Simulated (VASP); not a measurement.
A run of VASP 6.6.1 is set up as follows.

INCAR

```
PREC     = Accurate       # precision mode
ENCUT    = 520            # plane-wave cutoff, eV
EDIFF    = 1E-7           # SCF threshold, eV
ISMEAR   = -1             # smearing method
SIGMA    = 0.1            # smearing width, eV
LREAL    = False          # projectors in reciprocal space
LASPH    = True           # aspherical terms in the spheres
NELM     = 80             # most SCF steps
ALGO     = Normal         # electronic algorithm
ISIF     = 2              # what is computed and relaxed
LWAVE    = False          # write WAVECAR
LCHARG   = False          # write CHGCAR
GGA      = CA             # functional
NBANDS   = 34             # bands
```

KPOINTS

```
regular mesh
0
Gamma
  11 11 10
```

The input POSCAR:

```
Ga
1.0
    2.1570958277     -3.6393435034      0.0000000000
    2.1570958277      3.6393435034      0.0000000000
    0.0000000000      0.0000000000      4.3036693894
Ga
4
Direct
    0.8443628362      0.1556371638      0.0859373136
    0.6556371638      0.3443628362      0.5859373136
    0.1556371638      0.8443628362      0.9140626864
    0.3443628362      0.6556371638      0.4140626864
```

Potentials or basis: VASP PAW LDA potentials, release 64 (Ga_d).

Launch:

```sh
$ cat potpaw_LDA.64/Ga_d/POTCAR > POTCAR
$ mpirun -np 1 vasp_std > vasp.out
```

Question: Predict the largest force.

Answer: 0.009 eV/Å.

Question: Predict the band gap on the k mesh.

Answer: Zero (bands 26 and 27 overlap by 1.41 eV).

Stress tensor (GPa, compression positive):
```
6.79 0.00 0.00
0.00 7.77 0.00
0.00 0.00 7.28
```

Caveat: the cell stands under pressure.

Run time: the LDA single point behind this (4 atoms in its input) took 2.2 min (wall time) on one MPI rank of Intel Xeon 6975P-C (Granite Rapids). The host was shared with other jobs, which can slow a run.
